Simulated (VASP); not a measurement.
# Au in VASP: single point with LDA

Aim: the single point of Au with LDA.

Program: VASP 6.6.1. These are calculated values, not measurements. Logs are shortened: lines on timing, memory, paths and dates and some standing lists are left out, and cuts for length are marked.

## 1. The cell of the first run

The cell holds a slab with vacuum, 9 atoms: a = 4.889 Å, b = 4.889 Å, c = 21.375 Å, α = 90.00°, β = 90.00°, γ = 120.00°.

## 2. Single point, LDA

INCAR reads:

```
PREC = Accurate
ENCUT = 400
EDIFF = 1E-6
ISMEAR = 1
SIGMA = 0.1
LREAL = F
LASPH = T
NELM = 120
ALGO = Normal
ISIF = 2
LWAVE = F
LCHARG = T
LDIPOL = T
IDIPOL = 3
DIPOL = 0.5 0.5 0.440
GGA = CA
LELF = T
LVHAR = T
LVACPOTAV = T
NBANDS = 60
GGA_COMPAT = F
NELMDL = -8
```

KPOINTS reads:

```
Automatic mesh
0
Gamma
  9 9 1
```

POSCAR reads:

```
Au
1.0
    4.8889137556      0.0000000000      0.0000000000
   -2.4444568778      4.2339235092      0.0000000000
    0.0000000000      0.0000000000     21.3745905516
Au
9
Direct
    0.3333330000      0.6666666667      0.3274916534
    0.0000003333      0.0000003333      0.3274916534
    0.6666666667      0.3333330000      0.3274916534
    0.3331245928      0.3331245928      0.4395348444
    0.0002087405      0.6666666667      0.4395348444
    0.6666666667      0.0002087405      0.4395348444
    0.3333333333      0.0000000000      0.5519295277
    0.0000000000      0.3333333333      0.5519295277
    0.6666666667      0.6666666667      0.5512016691
```

Potentials or basis: VASP PAW LDA potentials, release 64 (Au).

Started as:

```
cat potpaw_LDA.64/Au/POTCAR > POTCAR
mpirun -np 1 vasp_std > vasp.out
```

OUTCAR:

```text
PREC = Accurate
   ENCUT = 400
   EDIFF = 1E-6
   ISMEAR = 1
   LREAL = F
   LASPH = T
   NELM = 120
   ISIF = 2
   GGA = CA
   NELMDL = -8

 ion  position               nearest neighbor table
   1  0.333  0.667  0.327-   3 2.82   2 2.82   3 2.82   2 2.82   2 2.82   3 2.82   5 2.90   6 2.90
                             4 2.90
   2  0.000  0.000  0.327-   1 2.82   3 2.82   1 2.82   3 2.82   3 2.82   1 2.82   4 2.90   5 2.90
                             6 2.90
   3  0.667  0.333  0.327-   1 2.82   2 2.82   1 2.82   2 2.82   2 2.82   1 2.82   6 2.90   5 2.90
                             4 2.90
   4  0.333  0.333  0.440-   5 2.82   6 2.82   5 2.82   6 2.82   6 2.82   5 2.82   9 2.89   2 2.90
                             1 2.90   3 2.90   7 2.90   8 2.90
   5  0.000  0.667  0.440-   4 2.82   6 2.82   6 2.82   4 2.82   6 2.82   4 2.82   9 2.89   1 2.90
                             2 2.90   3 2.90   7 2.90   8 2.90
   6  0.667  0.000  0.440-   4 2.82   5 2.82   5 2.82   4 2.82   5 2.82   4 2.82   9 2.89   3 2.90
                             2 2.90   1 2.90   8 2.90   7 2.90
   7  0.333  0.000  0.552-   8 2.82   8 2.82   8 2.82   9 2.82   9 2.82   9 2.82   5 2.90   4 2.90
                             6 2.90
   8  0.000  0.333  0.552-   7 2.82   7 2.82   7 2.82   9 2.82   9 2.82   9 2.82   6 2.90   4 2.90
                             5 2.90
   9  0.667  0.667  0.551-   8 2.82   7 2.82   7 2.82   8 2.82   8 2.82   7 2.82   6 2.89   5 2.89
                             4 2.89

  LATTYP: Found a hexagonal cell.
 ALAT       =     4.8889137556
 C/A-ratio  =     4.3720531022

  Lattice vectors:

 A1 = (   4.8889137556,   0.0000000000,   0.0000000000)
 A2 = (  -2.4444568778,   4.2339235092,   0.0000000000)
 A3 = (   0.0000000000,   0.0000000000,  21.3745905516)

Analysis of symmetry for initial positions (statically):
=====================================================================
 Subroutine PRICEL returns:
 Original cell was already a primitive cell.

 Routine SETGRP: Setting up the symmetry group for a
 hexagonal supercell.

 Subroutine GETGRP returns: Found  6 space group operations
 (whereof  2 operations were pure point group operations)
 out of a pool of 24 trial point group operations.

The static configuration has the point symmetry C_1h.
 The point group associated with its full space group is C_3v.

Analysis of symmetry for dynamics (positions and initial velocities):
=====================================================================
 Subroutine PRICEL returns:
 Original cell was already a primitive cell.

 Routine SETGRP: Setting up the symmetry group for a
 hexagonal supercell.

 Subroutine GETGRP returns: Found  6 space group operations
 (whereof  2 operations were pure point group operations)
 out of a pool of 24 trial point group operations.

The dynamic configuration has the point symmetry C_1h.
 The point group associated with its full space group is C_3v.

 Subroutine INISYM returns: Found  6 space group operations
 (whereof  2 operations are pure point group operations),
 and found     1 'primitive' translations

----------------------------------------------------------------------------------------

                                     Primitive cell

  volume of cell :     442.4388

  direct lattice vectors                    reciprocal lattice vectors
     4.888913756  0.000000000  0.000000000     0.204544414  0.118093773  0.000000000
    -2.444456878  4.233923509  0.000000000     0.000000000  0.236187545  0.000000000
     0.000000000  0.000000000 21.374590552     0.000000000  0.000000000  0.046784522

  length of vectors
     4.888913756  4.888913756 21.374590552     0.236187545  0.236187545  0.046784522

  position of ions in fractional coordinates (direct lattice)
     0.333333000  0.666666667  0.327491653
     0.000000333  0.000000333  0.327491653
     0.666666667  0.333333000  0.327491653
     0.333124593  0.333124593  0.439534844
     0.000208740  0.666666667  0.439534844
     0.666666667  0.000208740  0.439534844
     0.333333333  0.000000000  0.551929528
     0.000000000  0.333333333  0.551929528
     0.666666667  0.666666667  0.551201669

  ion indices of the primitive-cell ions
   primitive index   ion index
                 1           1
                 2           2
                 3           3
                 4           4
                 5           5
                 6           6
                 7           7
                 8           8
                 9           9

----------------------------------------------------------------------------------------

 KPOINTS: Automatic mesh

Automatic generation of k-mesh.
 Grid dimensions read from file:
 generate k-points for:    9    9    1

 Generating k-lattice:

  Cartesian coordinates                     Fractional coordinates (reciprocal lattice)
     0.022727157  0.013121530  0.000000000     0.111111111  0.000000000  0.000000000
     0.000000000  0.026243061  0.000000000     0.000000000  0.111111111  0.000000000
     0.000000000  0.000000000  0.046784522     0.000000000  0.000000000  1.000000000

  Length of vectors
     0.026243061  0.026243061  0.046784522

  Shift w.r.t. Gamma in fractional coordinates (k-lattice)
     0.000000000  0.000000000  0.000000000

 Subroutine IBZKPT returns following result:
 ===========================================

 Found     12 irreducible k-points:

 Following reciprocal coordinates:
            Coordinates               Weight
  0.000000  0.000000  0.000000      1.000000
  0.111111 -0.000000  0.000000      6.000000
  0.222222  0.000000  0.000000      6.000000
  0.333333 -0.000000  0.000000      6.000000
  0.444444  0.000000  0.000000      6.000000
  0.111111  0.111111  0.000000      6.000000
  0.222222  0.111111  0.000000     12.000000
  0.333333  0.111111  0.000000     12.000000
  0.444444  0.111111  0.000000      6.000000
  0.222222  0.222222  0.000000      6.000000
  0.333333  0.222222  0.000000     12.000000
  0.333333  0.333333  0.000000      2.000000
   k-points           NKPTS =     12   k-points in BZ     NKDIM =     12   number of bands    NBANDS=     60
   number of dos      NEDOS =    301   number of ions     NIONS =      9
   total plane-waves  NPLWV = 143360
   dimension x,y,z NGX =    32 NGY =   32 NGZ =  140
   dimension x,y,z NGXF=    64 NGYF=   64 NGZF=  280
   ions per type =               9
   NGX,Y,Z   is equivalent  to a cutoff of  10.88, 10.88, 10.89 a.u.
   NGXF,Y,Z  is equivalent  to a cutoff of  21.76, 21.76, 21.78 a.u.
 SYSTEM =  unknown system
   PREC   = accura    normal or accurate (medium, high low for compatibility)
   ISTART =      0    job   : 0-new  1-cont  2-samecut
   ICHARG =      2    charge: 1-file 2-atom 10-const
   ISPIN  =      1    spin polarized calculation?
   LNONCOLLINEAR =      F non collinear calculations
   LSORBIT =      F    spin-orbit coupling
   LASPH  =      T    aspherical Exc in radial PAW
   ENCUT  =  400.0 eV  29.40 Ry    5.42 a.u.   7.97  7.97 34.86*2*pi/ulx,y,z
   NELM   =    120;   NELMIN=  2; NELMDL= -8     # of ELM steps
   EDIFF  = 0.1E-05   stopping-criterion for ELM
   LREAL  =      F    real-space projection
   EDIFFG = 0.1E-04   stopping-criterion for IOM
   NSW    =      0    number of steps for IOM
   IBRION =     -1    ionic relax: 0-MD 1-quasi-New 2-CG
   NFREE  =      0    steps in history (QN), initial steepest desc. (CG)
   ISIF   =      2    stress and relaxation
   ISYM   =      2    0-nonsym 1-usesym 2-fastsym
   POTIM  = 0.5000    time-step for ionic-motion
   TEBEG  =    0.0;   TEEND  =   0.0 temperature during run
   PSTRESS=    0.0 pullay stress
   NELECT =      99.0000    total number of electrons
   NUPDOWN=      -1.0000    fix difference up-down
   EMIN   =  10.00;   EMAX   =-10.00  energy-range for DOS
   EFERMI =   0.00;   METHOD = LEGACY
   ISMEAR =     1;   SIGMA  =   0.10  broadening in eV -4-tet -1-fermi 0-gaus
   EFERMI_NEDOS =   21; number of points for ismear=-14 and -15
   IALGO  =     38    algorithm
   IMIX   =      4    mixing-type and parameters
     AMIX     =   0.40;   BMIX     =  1.00
     AMIX_MAG =   1.60;   BMIX_MAG =  1.00
  volume/ion in A,a.u.               =      49.16       331.75
  Fermi-wavevector in a.u.,A,eV,Ry     =   0.993884  1.878168 13.439896  0.987804
  Thomas-Fermi vector in A             =   2.125796
   LORBIT       =      0    0 simple, 1 ext, 2 COOP (PROOUT), +10 PAW based schemes
   GGA     = CA    functional components
   LHFCALC =     F    Hartree Fock is set to
   AEXX    =    0.0000 exact exchange contribution
   IVDW    =     0    specifies the selected vdW correction
   LEPSILON=     F    determine dielectric tensor
   LRPA    =     F    only Hartree local field effects (RPA)
 non-spin polarized calculation
 Methfessel and Paxton  Order N= 1 SIGMA  =   0.10
  energy-cutoff  :      400.00
  volume of cell :      442.44
 maximum number of plane-waves:      8082
 NGX is ok and might be reduce to    32

 dipolmoment           0.000000      0.000000     -0.000175 electrons x Angstroem

 number of electron      99.0000004 magnetization

 dipolmoment           0.000000      0.000000      0.000121 electrons x Angstroem

 Free energy of the ion-electron system (eV)
  ---------------------------------------------------
  ext. energy  EPLUGINS =         0.00000000
  ---------------------------------------------------
  free energy    TOTEN  =       -37.20628800 eV

  energy without entropy =      -37.20399956  energy(sigma->0) =      -37.20552518

 E-fermi :  -0.4832     XC(G=0):  -5.2263

 val. band max:       -0.5694260371   @ k =   0.3333   0.1111   0.0000
 cond. band min:      -0.4645170780   @ k =   0.2222   0.2222   0.0000
 fundamental gap:      0.1049089591
 Fermi energy:        -0.4832010300

 k-point     1 :       0.0000    0.0000    0.0000
  band No.  band energies     occupation
      1      -9.8793      2.00000
      2      -8.3611      2.00000
      3      -7.9427      2.00000
      4      -6.2260      2.00000
      5      -6.2260      2.00000
      6      -6.1794      2.00000
[... 52 lines left out ...]
     59       5.1870      0.00000
     60       5.2737      0.00000

 k-point     2 :       0.1111   -0.0000    0.0000
  band No.  band energies     occupation
      1      -9.7439      2.00000
      2      -8.2236      2.00000
      3      -7.8160      2.00000
      4      -6.4622      2.00000
      5      -6.4084      2.00000
      6      -6.3473      2.00000
[... 52 lines left out ...]
     59       5.1356      0.00000
     60       5.1984      0.00000

 k-point     3 :       0.2222    0.0000    0.0000
  band No.  band energies     occupation
      1      -9.3527      2.00000
      2      -7.8346      2.00000
      3      -7.4608      2.00000
      4      -6.7852      2.00000
      5      -6.7452      2.00000
      6      -6.5417      2.00000
[... 556 lines left out ...]
     59       5.9023      0.00000
     60       6.5404      0.00000

 k-point    12 :       0.3333    0.3333    0.0000
  band No.  band energies     occupation
      1      -7.6211      2.00000
      2      -7.6182      2.00000
      3      -7.6182      2.00000
      4      -7.0551      2.00000
      5      -7.0551      2.00000
      6      -7.0533      2.00000
[... 52 lines left out ...]
     59       6.4734      0.00000
     60       6.4858      0.00000

------------------------ aborting loop because EDIFF is reached ----------------------------------------

  FORCE on cell =-STRESS in cart. coord.  units (eV):
  Direction    XX          YY          ZZ          XY          YZ          ZX
  --------------------------------------------------------------------------------------
  -------------------------------------------------------------------------------------
  Total       -6.9092313     -6.9092313      0.0061988      0.0000000      0.0000000      0.0000000
  in kB      -25.0199896    -25.0199896      0.0224475      0.0000000      0.0000000      0.0000000
  external PRESSURE =     -16.6725106 kB  Pullay stress =       0.0000000 kB

 VOLUME and BASIS-vectors are now :
 -----------------------------------------------------------------------------
  energy-cutoff  :      400.00
  volume of cell :      442.44
      direct lattice vectors                 reciprocal lattice vectors
     4.888913756  0.000000000  0.000000000     0.204544414  0.118093773  0.000000000
    -2.444456878  4.233923509  0.000000000     0.000000000  0.236187545  0.000000000
     0.000000000  0.000000000 21.374590552     0.000000000  0.000000000  0.046784522

 POSITION                                       TOTAL-FORCE (eV/Angst)
 -----------------------------------------------------------------------------------
     -0.00000      2.82262      7.00000         0.000062      0.000000     -0.012635
      0.00000      0.00000      7.00000        -0.000031     -0.000054     -0.012635
      2.44446      1.41131      7.00000        -0.000031      0.000054     -0.012635
      0.81431      1.41042      9.39488        -0.001154     -0.002000      0.008696
     -1.62862      2.82262      9.39488         0.002309      0.000000      0.008696
      3.25877      0.00088      9.39488        -0.001154      0.002000      0.008696
      1.62964      0.00000     11.79727         0.000000      0.000000     -0.013471
     -0.81482      1.41131     11.79727         0.000000      0.000000     -0.013471
      1.62964      2.82262     11.78171         0.000000      0.000000      0.038758
 -----------------------------------------------------------------------------------
    total drift:                               -0.000002     -0.000003     -0.000111

  FREE ENERGIE OF THE ION-ELECTRON SYSTEM (eV)
  ---------------------------------------------------
  free  energy   TOTEN  =       -37.2062879952 eV

  energy  without entropy=      -37.2039995590  energy(sigma->0) =      -37.20552518

 vacuum level on the upper side and lower side of the slab         5.121         5.120
```

It took 5.8 min on 1 thread of Intel Xeon 8481C, shared host; peak memory 0.35 GiB.

What came out:

```
Free energy            : -37.2063 eV
Largest force          : 0.039 eV/Å
Band gap on the k mesh : zero (an odd number of electrons rules out a gap without spin polarisation)
```

Forces in eV/Å, atoms in the order of the input:
```
Au   0.000  0.000 -0.013
Au   0.000  0.000 -0.013
Au   0.000  0.000 -0.013
Au  -0.001 -0.002  0.009
Au   0.002  0.000  0.009
Au  -0.001  0.002  0.009
Au   0.000  0.000 -0.013
Au   0.000  0.000 -0.013
Au   0.000  0.000  0.039
```

Levels at points of the mesh, in eV from the Fermi level:
```csv
k point,band 46,band 47,band 48,band 49,band 50,band 51,band 52,band 53
"(0.00, 0.00, 0.00)",-1.96,-1.96,-1.77,0.08,3.35,3.35,3.57,3.57
```

Caveat: spin-orbit coupling is left out, which moves the levels of the heavy elements.

The gap in the log of VASP goes by the Fermi energy; the results here count the filled bands.